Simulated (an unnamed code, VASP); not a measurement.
Y2C: VASP beside the unnamed code

```
Y C
1.0
     1.76574    1.01945    6.01979
    -1.76574    1.01945    6.01979
     0.00000   -2.03891    6.01979
Y C
2 1
Direct
  0.26002 0.26002 0.26002
  0.73998 0.73998 0.73998
  0.00000 0.00000 0.00000
```

Alike in both runs: functional LDA; k mesh 12 × 12 × 12; occupations fermi-dirac, width 0.15 eV; no spin polarisation.

The unnamed code relaxed the structure, and its values are those at the end. VASP's run is a single point on that final structure, the one shown.

|  | VASP | unnamed code |
| --- | --- | --- |
| version | VASP 6.6.1 | unnamed code |
| potentials or method | VASP PAW LDA potentials, release 64 (Y_sv, C) | scalar-relativistic, plane waves, PAW |
| plane-wave cutoff (eV) | 520 | 420 |
| valence electrons in the cell | 26 | 26 |

The unnamed code gave:

* gap on the k mesh at the Fermi level (eV): none
* pressure (GPa): 0.0
* rms of the force components (eV/Å): 0.000

Q: Which values does VASP return?

A: gap on the k mesh at the Fermi level (eV): none; pressure (GPa): 0.0; rms of the force components (eV/Å): 0.005.

LDA's correlation is that of Perdew and Zunger in VASP and of Perdew and Wang (1992) in the unnamed code. A gap of «none» marks a metal or a gap that the smearing closes.

Run times:

|  | VASP | unnamed code |
| --- | --- | --- |
| wall time | not given | 19 s |
| run on | 1 core | 1 thread |
| processor | Intel Xeon 8259CL | AMD EPYC 9R45 (Zen 5) |
| launch command | `mpirun -np 1 vasp_std > vasp.out` | `dft run input.yaml --threads 1 --pin off --max-ram 3072MiB --backend cpu --events-out ev --progress --plain --runs-dir out` |

Each time is that of a single run on a host shared with other jobs, which can slow it. The unnamed code's time covers its whole relaxation, of 6 steps. The unnamed code was a development build.
